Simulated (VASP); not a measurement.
Set up this calculation in VASP 6.6.1, as the native input.

```yaml
Task: relaxation of cell and atoms
Functional: PBE
Dispersion: D3(BJ)
Potentials_or_basis: VASP PAW PBE potentials, release 64 (Si, C)
Cutoff: 600 eV
k_mesh: 12 × 12 × 12
Occupations: gaussian, width 0.02 eV
Spin: no spin polarisation
Target_pressure: 125 GPa
Dipole_correction: no
Further_INCAR_settings: ALGO = Normal; EDIFF = 1e-07; IBRION = 2; EDIFFG = -0.002; NSW = 100; ISIF = 3
```

The structure of SiC lies in POSCAR:

```
SiC
1.0
    0.0000000000      1.9589738812      1.9589738812
    1.9589738812      0.0000000000      1.9589738812
    1.9589738812      1.9589738812      0.0000000000
Si C
1 1
Direct
    0.0000000000      0.0000000000      0.0000000000
    0.2500000000      0.2500000000      0.2500000000
```

The input as run:

INCAR

```
PREC = Accurate ; ENCUT = 600
EDIFF = 1E-7 ; ISMEAR = 0
SIGMA = 0.02 ; LREAL = False
LASPH = True ; NELM = 120
ALGO = Normal ; ISIF = 3
LWAVE = False ; LCHARG = False
GGA = PE ; IVDW = 12
IBRION = 2 ; NSW = 100
EDIFFG = -0.002 ; PSTRESS = 1250.0
GGA_COMPAT = False ; NELMIN = 4
```

KPOINTS

```
Automatic mesh
0
Gamma
  12 12 12
```

Potentials or basis: VASP PAW PBE potentials, release 64 (Si, C).

Command:

```console
$ cat potpaw_PBE.64/Si/POTCAR potpaw_PBE.64/C/POTCAR > POTCAR
$ mpirun -np 1 vasp_std > vasp.out
```

It gave:

```yaml
Relaxed_volume: 7.51 Å³/atom
Relaxed_cell: a = 2.770 Å, b = 2.770 Å, c = 2.770 Å, α = 60.00°, β = 60.00°, γ = 60.00°
Space_group_after_relaxing_to_0.1_Å: F-43m (No. 216)
Energy_change_on_relaxing_the_run_minimises_the_enthalpy: +5.4 meV/atom
Ionic_steps: 3
Pressure_after_relaxing: 125.0 GPa
Band_gap_on_the_k_mesh: 1.00 eV (least direct gap 4.77 eV)
Dispersion_energy_per_atom: -0.415 eV
```

Caveat: the cell is relaxed towards a set pressure, so the run minimises the enthalpy, not the energy.

Wall time 13 s on 1 thread of Intel Xeon 8481C, with other jobs on the host, peak memory 0.15 GiB.
